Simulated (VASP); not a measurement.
# C (P6_3/mmc) in VASP: single point with PBEsol

Aim: the single point of C with PBEsol.

Program: VASP 6.6.1. These are calculated values, not measurements. Logs are shortened: lines on timing, memory, paths and dates and some standing lists are left out, and cuts for length are marked.

## 1. The cell of the first run

It takes space group P6_3/mmc (No. 194, hexagonal). The conventional cell has a = 2.499 Å, b = 2.499 Å, c = 4.161 Å, α = 90.00°, β = 90.00°, γ = 120.00°. C (site symmetry 3m) has 4 C at 1.53 to 1.56 Å within 2.0 Å.

## 2. Single point, PBEsol, non-collinear spin, zero start, spin-orbit coupling

INCAR reads:

```
SYSTEM = C
ALGO = Normal
EDIFF = 1E-6
ENCUT = 600
GGA = PS
GGA_COMPAT = .False.
ISIF = 2
ISMEAR = 0
LASPH = .True.
LCHARG = .False.
LORBIT = 11
LORBMOM = .True.
LREAL = .False.
LSORBIT = .True.
LWAVE = .False.
MAGMOM = 0 0 0 0 0 0 0 0 0 0 0 0
NBANDS = 30
NELM = 200
PREC = Accurate
SIGMA = 0.01
```

KPOINTS reads:

```
k-points
0
Gamma
  9 9 6
  0 0 0
```

POSCAR reads:

```
C
1.0
    2.4987275326      0.0000000000      0.0000000000
   -1.2493637663      2.1639615204      0.0000000000
    0.0000000000      0.0000000000      4.1605888148
C
4
Direct
    0.3333333333      0.6666666667     -0.0002008250
    0.6666666667      0.3333333333      0.4997991750
    0.3333333333      0.6666666667      0.3742008250
    0.6666666667      0.3333333333      0.8742008250
```

Potentials or basis: VASP PAW PBE potentials, release 64 (C).

Command:

```sh
cat potpaw_PBE.64/C/POTCAR > POTCAR
mpirun -np 1 vasp_ncl > vasp.out
```

OUTCAR:

```text
SYSTEM = C
   EDIFF = 1E-6
   ENCUT = 600
   GGA = PS
   ISIF = 2
   ISMEAR = 0
   LASPH = .True.
   LORBIT = 11
   LREAL = .False.
   LSORBIT = .True.
   NELM = 200
   PREC = Accurate

 ion  position               nearest neighbor table
   1  0.333  0.667  1.000-   4 1.53   4 1.53   4 1.53   3 1.56
   2  0.667  0.333  0.500-   3 1.53   3 1.53   3 1.53   4 1.56
   3  0.333  0.667  0.374-   2 1.53   2 1.53   2 1.53   1 1.56
   4  0.667  0.333  0.874-   1 1.53   1 1.53   1 1.53   2 1.56

  LATTYP: Found a hexagonal cell.
 ALAT       =     2.4987275326
 C/A-ratio  =     1.6650830315

  Lattice vectors:

 A1 = (   2.4987275326,   0.0000000000,   0.0000000000)
 A2 = (  -1.2493637663,   2.1639615204,   0.0000000000)
 A3 = (   0.0000000000,   0.0000000000,   4.1605888148)

Analysis of symmetry for initial positions (statically):
=====================================================================
 Subroutine PRICEL returns:
 Original cell was already a primitive cell.

 Routine SETGRP: Setting up the symmetry group for a
 hexagonal supercell.

 Subroutine GETGRP returns: Found 24 space group operations
 (whereof  6 operations were pure point group operations)
 out of a pool of 24 trial point group operations.

The static configuration has the point symmetry C_3v.
 The point group associated with its full space group is D_6h.

Analysis of symmetry for dynamics (positions and initial velocities):
=====================================================================
 Subroutine PRICEL returns:
 Original cell was already a primitive cell.

 Routine SETGRP: Setting up the symmetry group for a
 hexagonal supercell.

 Subroutine GETGRP returns: Found 24 space group operations
 (whereof  6 operations were pure point group operations)
 out of a pool of 24 trial point group operations.

The dynamic configuration has the point symmetry C_3v.
 The point group associated with its full space group is D_6h.

Analysis of structural, dynamic, and magnetic symmetry:
=====================================================================
 Subroutine PRICEL returns:
 Original cell was already a primitive cell.

 Routine SETGRP: Setting up the symmetry group for a
 hexagonal supercell.

 Subroutine GETGRP returns: Found 24 space group operations
 (whereof  6 operations were pure point group operations)
 out of a pool of 24 trial point group operations.

The overall configuration has the point symmetry C_3v.
 The point group associated with its full space group is D_6h.

 Subroutine INISYM returns: Found 24 space group operations
 (whereof  6 operations are pure point group operations),
 and found     1 'primitive' translations

----------------------------------------------------------------------------------------

                                     Primitive cell

  volume of cell :      22.4969

  direct lattice vectors                    reciprocal lattice vectors
     2.498727533  0.000000000  0.000000000     0.400203698  0.231057713  0.000000000
    -1.249363766  2.163961520  0.000000000     0.000000000  0.462115426  0.000000000
     0.000000000  0.000000000  4.160588815     0.000000000  0.000000000  0.240350596

  length of vectors
     2.498727533  2.498727533  4.160588815     0.462115426  0.462115426  0.240350596

  position of ions in fractional coordinates (direct lattice)
     0.333333333  0.666666667  0.999799175
     0.666666667  0.333333333  0.499799175
     0.333333333  0.666666667  0.374200825
     0.666666667  0.333333333  0.874200825

  ion indices of the primitive-cell ions
   primitive index   ion index
                 1           1
                 2           2
                 3           3
                 4           4

----------------------------------------------------------------------------------------

 KPOINTS: k-points

Automatic generation of k-mesh.
 Grid dimensions read from file:
 generate k-points for:    9    9    6

 Generating k-lattice:

  Cartesian coordinates                     Fractional coordinates (reciprocal lattice)
     0.044467078  0.025673079  0.000000000     0.111111111  0.000000000  0.000000000
     0.000000000  0.051346158  0.000000000     0.000000000  0.111111111  0.000000000
     0.000000000  0.000000000  0.040058433     0.000000000  0.000000000  0.166666667

  Length of vectors
     0.051346158  0.051346158  0.040058433

  Shift w.r.t. Gamma in fractional coordinates (k-lattice)
     0.000000000  0.000000000  0.000000000

 Subroutine IBZKPT returns following result:
 ===========================================

 Found     48 irreducible k-points:

 Following reciprocal coordinates:
            Coordinates               Weight
[... 53 lines left out ...]
   PSTRESS=    0.0 pullay stress
   NELECT =      16.0000    total number of electrons
   NUPDOWN=      -1.0000    fix difference up-down
   EMIN   =  10.00;   EMAX   =-10.00  energy-range for DOS
   EFERMI =   0.00;   METHOD = LEGACY
   ISMEAR =     0;   SIGMA  =   0.01  broadening in eV -4-tet -1-fermi 0-gaus
   EFERMI_NEDOS =   21; number of points for ismear=-14 and -15
   IALGO  =     38    algorithm
   IMIX   =      4    mixing-type and parameters
     AMIX     =   0.40;   BMIX     =  1.00
     AMIX_MAG =   1.60;   BMIX_MAG =  1.00
  volume/ion in A,a.u.               =       5.62        37.95
  Fermi-wavevector in a.u.,A,eV,Ry     =   1.461303  2.761463 29.053987  2.135408
  Thomas-Fermi vector in A             =   2.577651
   LORBIT       =     11    0 simple, 1 ext, 2 COOP (PROOUT), +10 PAW based schemes
   GGA     = PS    functional components
   LHFCALC =     F    Hartree Fock is set to
   AEXX    =    0.0000 exact exchange contribution
   IVDW    =     0    specifies the selected vdW correction
   LEPSILON=     F    determine dielectric tensor
   LRPA    =     F    only Hartree local field effects (RPA)
 Gauss-broadening in eV      SIGMA  =   0.01
  energy-cutoff  :      600.00
  volume of cell :       22.50
 maximum number of plane-waves:      1536
 NGX is ok and might be reduce to    20

 number of electron      16.0000000 magnetization       0.0000000      0.0000000      0.0000000

 number of electron      16.0000002 magnetization       0.0000000      0.0000000     -0.0000000

 number of electron      16.0000002 magnetization       0.0000000     -0.0000000     -0.0000000

 Free energy of the ion-electron system (eV)
  ---------------------------------------------------
  ext. energy  EPLUGINS =         0.00000000
  ---------------------------------------------------
  free energy    TOTEN  =       -38.41279223 eV

  energy without entropy =      -38.41279223  energy(sigma->0) =      -38.41279223

 E-fermi :  10.2726     XC(G=0): -13.4682

 val. band max:       10.1351743463   @ k =   0.0000   0.0000   0.0000
 cond. band min:      13.1738214742   @ k =   0.3333   0.3333   0.0000
 fundamental gap:      3.0386471279
 Fermi energy:        10.2726172626

 k-point     1 :       0.0000    0.0000    0.0000
  band No.  band energies     occupation
      1     -11.8266      1.00000
      2     -11.8266      1.00000
      3      -6.1565      1.00000
      4      -6.1565      1.00000
      5      -3.7616      1.00000
      6      -3.7616      1.00000
[... 733 lines left out ...]
     27      24.2309      0.00000
     28      24.2309      0.00000

 [... further k-points ...]

 [bands above 28 left out]

------------------------ aborting loop because EDIFF is reached ----------------------------------------

  FORCE on cell =-STRESS in cart. coord.  units (eV):
  Direction    XX          YY          ZZ          XY          YZ          ZX
  --------------------------------------------------------------------------------------
  -------------------------------------------------------------------------------------
  Total        0.0727122      0.0727122      0.0600587     -0.0000000     -0.0000000      0.0000000
  in kB        5.1783872      5.1783872      4.2772369     -0.0000000     -0.0000000      0.0000000
  external PRESSURE =       4.8780038 kB  Pullay stress =       0.0000000 kB

 VOLUME and BASIS-vectors are now :
 -----------------------------------------------------------------------------
  energy-cutoff  :      600.00
  volume of cell :       22.50
      direct lattice vectors                 reciprocal lattice vectors
     2.498727533  0.000000000  0.000000000     0.400203698  0.231057713  0.000000000
    -1.249363766  2.163961520  0.000000000     0.000000000  0.462115426  0.000000000
     0.000000000  0.000000000  4.160588815     0.000000000  0.000000000  0.240350596

 POSITION                                       TOTAL-FORCE (eV/Angst)
 -----------------------------------------------------------------------------------
     -0.00000      1.44264      4.15975         0.000000     -0.000000      0.005274
      1.24936      0.72132      2.07946        -0.000000      0.000000      0.005274
     -0.00000      1.44264      1.55690         0.000000     -0.000000     -0.005274
      1.24936      0.72132      3.63719         0.000000      0.000000     -0.005274
 -----------------------------------------------------------------------------------
    total drift:                               -0.000000      0.000000     -0.000006

  FREE ENERGIE OF THE ION-ELECTRON SYSTEM (eV)
  ---------------------------------------------------
  free  energy   TOTEN  =       -38.4127922256 eV

  energy  without entropy=      -38.4127922256  energy(sigma->0) =      -38.41279223

 orbital moment (x)

 # of ion     p       tot
 --------------------------------
  1        -0.000  -0.000
  2        -0.000  -0.000
  3         0.000   0.000
  4        -0.000  -0.000
 --------------------------------
           -0.000  -0.000

 orbital moment (y)

 # of ion     p       tot
 --------------------------------
  1         0.000   0.000
  2        -0.000  -0.000
  3         0.000   0.000
  4        -0.000  -0.000
 --------------------------------
           -0.000  -0.000

 orbital moment (z)

 # of ion     p       tot
 --------------------------------
  1         0.000   0.000
  2         0.000   0.000
  3        -0.000  -0.000
  4         0.000   0.000
 --------------------------------
            0.000   0.000

 Spin-Orbit-Coupling matrix elements

 Ion:    1  E_soc:     -0.0000135
 l=   1
     0.0000000    -0.0000023    -0.0000022
    -0.0000023     0.0000000    -0.0000023
    -0.0000022    -0.0000023     0.0000000
 l=   2
     0.0000000     0.0000000     0.0000000     0.0000000     0.0000000
     0.0000000     0.0000000     0.0000000     0.0000000     0.0000000
     0.0000000     0.0000000     0.0000000     0.0000000     0.0000000
     0.0000000     0.0000000     0.0000000     0.0000000     0.0000000
     0.0000000     0.0000000     0.0000000     0.0000000     0.0000000
 l=   3
     0.0000000     0.0000000     0.0000000     0.0000000     0.0000000     0.0000000     0.0000000
     0.0000000     0.0000000     0.0000000     0.0000000     0.0000000     0.0000000     0.0000000
     0.0000000     0.0000000     0.0000000     0.0000000     0.0000000     0.0000000     0.0000000
     0.0000000     0.0000000     0.0000000     0.0000000     0.0000000     0.0000000     0.0000000
[... 49 lines left out ...]
 l=   2
     0.0000000     0.0000000     0.0000000     0.0000000     0.0000000
     0.0000000     0.0000000     0.0000000     0.0000000     0.0000000
     0.0000000     0.0000000     0.0000000     0.0000000     0.0000000
     0.0000000     0.0000000     0.0000000     0.0000000     0.0000000
     0.0000000     0.0000000     0.0000000     0.0000000     0.0000000
 l=   3
     0.0000000     0.0000000     0.0000000     0.0000000     0.0000000     0.0000000     0.0000000
     0.0000000     0.0000000     0.0000000     0.0000000     0.0000000     0.0000000     0.0000000
     0.0000000     0.0000000     0.0000000     0.0000000     0.0000000     0.0000000     0.0000000
     0.0000000     0.0000000     0.0000000     0.0000000     0.0000000     0.0000000     0.0000000
     0.0000000     0.0000000     0.0000000     0.0000000     0.0000000     0.0000000     0.0000000
     0.0000000     0.0000000     0.0000000     0.0000000     0.0000000     0.0000000     0.0000000
     0.0000000     0.0000000     0.0000000     0.0000000     0.0000000     0.0000000     0.0000000

 total charge

# of ion       s       p       d       tot
------------------------------------------
    1        0.825   1.751   0.000   2.576
    2        0.825   1.751   0.000   2.576
    3        0.825   1.751   0.000   2.576
    4        0.825   1.751   0.000   2.576
--------------------------------------------------
tot          3.300   7.003   0.000  10.303

 magnetization (x)

# of ion       s       p       d       tot
------------------------------------------
    1       -0.000   0.000   0.000   0.000
    2        0.000  -0.000   0.000  -0.000
    3        0.000  -0.000   0.000  -0.000
    4       -0.000   0.000   0.000   0.000
--------------------------------------------------
tot         -0.000  -0.000   0.000  -0.000

 magnetization (y)

# of ion       s       p       d       tot
------------------------------------------
    1        0.000   0.000   0.000   0.000
    2       -0.000   0.000   0.000  -0.000
    3        0.000   0.000   0.000   0.000
    4       -0.000   0.000   0.000  -0.000
--------------------------------------------------
tot         -0.000   0.000   0.000  -0.000

 magnetization (z)

# of ion       s       p       d       tot
------------------------------------------
    1       -0.000   0.000   0.000  -0.000
    2        0.000   0.000   0.000   0.000
    3        0.000  -0.000   0.000  -0.000
    4       -0.000  -0.000   0.000  -0.000
--------------------------------------------------
tot          0.000   0.000   0.000   0.000
```

It took 1.7 min on 1 thread of Intel Xeon (Emerald Rapids), shared host; peak memory 0.22 GiB.

What came out:

| Item | Value |
| --- | --- |
| Free energy | -38.4128 eV |
| Pressure | 0.5 GPa |
| Largest force | 0.005 eV/Å |
| Net moment | 0.00 μB per cell |
| Valence electrons inside the program's atomic spheres | C 2.58 |

Forces on the atoms (eV/Å):
```
C    0.000  0.000  0.005
C    0.000  0.000  0.005
C    0.000  0.000 -0.005
C    0.000  0.000 -0.005
```

Stress tensor (GPa, compression positive):
```
0.52 0.00 0.00
0.00 0.52 0.00
0.00 0.00 0.43
```

Moments on the atoms (μB; x, y, z):
```
C   0.00 0.00 0.00
C   0.00 0.00 0.00
C   0.00 0.00 0.00
C   0.00 0.00 0.00
```

Caveat: the PAW data sets were made with another functional, which shifts forces and pressure a little.
